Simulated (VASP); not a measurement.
Crystal: Bi.

```
Bi
1.0
     2.24515    1.29624    3.83884
    -2.24515    1.29624    3.83884
     0.00000   -2.59248    3.83884
Bi
2
Direct
  0.23711 0.23711 0.23711
  0.76289 0.76289 0.76289
```

Base run:

```yaml
Program: VASP 6.6.1
Functional: LDA
Potentials_or_basis: VASP PAW LDA potentials, release 64 (Bi_d)
Cutoff: 520 eV
k_mesh: 9 × 9 × 9
Occupations: fermi-dirac, width 0.1 eV
Spin: no spin polarisation
```

Its results: band gap on the k mesh zero (band 15 reaches 6.64 eV, above the bottom of band 16 at 6.61 eV); pressure 0.1 GPa; largest force 0.018 eV/Å.

Problem. After a change of settings the same cell gave: band gap on the k mesh 0.27 eV, indirect (least direct gap 0.57 eV); pressure 0.0 GPa; largest force 0.007 eV/Å. Which change was it?
A. k mesh from 9 × 9 × 9 to 7 × 7 × 7
B. occupations from fermi-dirac, width 0.1 eV to fermi-dirac, width 0.01 eV; further incar settings from ALGO = Normal; EDIFF = 1e-06; NBANDS = 22 to ALGO = Normal; EDIFF = 1e-07; NBANDS = 22
C. occupations from fermi-dirac, width 0.1 eV to methfessel-paxton, width 1 eV

Solution. A.

Caveats: spin-orbit coupling is left out, which moves the levels of the heavy elements.

Run times: 14 timed runs behind this (LDA single point; inputs of 2 atoms) took 16 to 84 s of wall time each (median 52 s), on one MPI rank of Intel Xeon 6975P-C (Granite Rapids) or Intel Xeon Platinum 8375C (Ice Lake). Launch command: `mpirun -np 1 vasp_std > vasp.out`. The hosts were shared, so the times are rough.
